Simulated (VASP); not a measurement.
Here is a VASP 6.6.1 calculation.

Contents of INCAR:

```
  PREC = Accurate
  ENCUT = 520
  EDIFF = 1E-6
  ISMEAR = 0
  SIGMA = 0.1
  LREAL = False
  LASPH = True
  NELM = 60
  ALGO = Normal
  ISIF = 2
  LWAVE = False
  LCHARG = False
  GGA = PE
  NBANDS = 31
```

KPOINTS

```
Automatic mesh
0
Gamma
  10 10 6
```

The input POSCAR:

```
Si2Ge
1.0
    2.8339169865     -2.4734708432     -0.0154105838
    2.8339169865      2.4734708432     -0.0154105838
   -1.7150140372      0.0000000000      7.1430292791
Si Ge
4 2
Direct
    0.3953951024      0.3953951024      0.6288398570
    0.6996323249      0.6996323249      0.9603201633
    0.3003676751      0.3003676751      0.0396798367
    0.6046048976      0.6046048976      0.3711601430
    0.0330769894      0.0330769894      0.2898912233
    0.9669230106      0.9669230106      0.7101087767
```

Potentials or basis: VASP PAW PBE potentials, release 64 (Si, Ge_d).

Launch:

```console
$ cat potpaw_PBE.64/Si/POTCAR potpaw_PBE.64/Ge_d/POTCAR > POTCAR
$ mpirun -np 1 vasp_std > vasp.out
```

Problem. Predict the band gap on the k mesh.

Solution. Zero (bands 22 and 23 overlap by 4.17 eV).

Problem. What does it give for the largest force?

Solution. 0.005 eV/Å.

Forces on the atoms (eV/Å):
```
Si   0.002  0.000 -0.001
Si  -0.005  0.000  0.001
Si   0.005  0.000 -0.001
Si  -0.002  0.000  0.001
Ge  -0.001  0.000 -0.003
Ge   0.001  0.000  0.003
```

The PBE single point behind this (6 atoms in its input) took 7.5 min (wall time) on one MPI rank of Intel Xeon 6975P-C (Granite Rapids). The host was shared, so the time is rough.
